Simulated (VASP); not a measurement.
Wanted: the native input for a VASP 6.6.1 run.

- Task: single point
- Functional: LDA
- Potentials or basis: VASP PAW LDA potentials, release 64 (Ge_d)
- Cutoff: 500 eV
- k mesh: 12 × 12 × 12
- Occupations: gaussian, width 0.1 eV
- Spin: no spin polarisation
- Dipole correction: no
- Further INCAR settings: ALGO = Normal; EDIFF = 1e-06; NBANDS = 21

The structure of Ge lies in POSCAR:

```
Ge
1.0
    0.0000000000      2.8109399904      2.8109399904
    2.8109399904      0.0000000000      2.8109399904
    2.8109399904      2.8109399904      0.0000000000
Ge
2
Direct
    0.0000000000      0.0000000000      0.0000000000
    0.2500000000      0.2500000000      0.2500000000
```

These files were run (other wordings do the same):

INCAR

```
ALGO = Normal
EDIFF = 1E-6
ENCUT = 500
GGA_COMPAT = F
ISIF = 2
ISMEAR = 0
LASPH = T
LCHARG = F
LREAL = F
LWAVE = F
NBANDS = 21
NELM = 120
PREC = Accurate
SIGMA = 0.1
```

KPOINTS

```
k-points
0
Gamma
  12 12 12
```

Potentials or basis: VASP PAW LDA potentials, release 64 (Ge_d).

Launch:

```bash
$ cat potpaw_LDA.64/Ge_d/POTCAR > POTCAR
$ mpirun -np 1 vasp_std > vasp.out
```

Results of the run:

| Property | Result |
| --- | --- |
| Pressure | 0.1 GPa |
| Band gap on the k mesh | 0.03 eV |

Run time: 32 s on 1 thread of Intel Xeon 8481C, with other jobs on the host, peak memory 0.18 GiB.
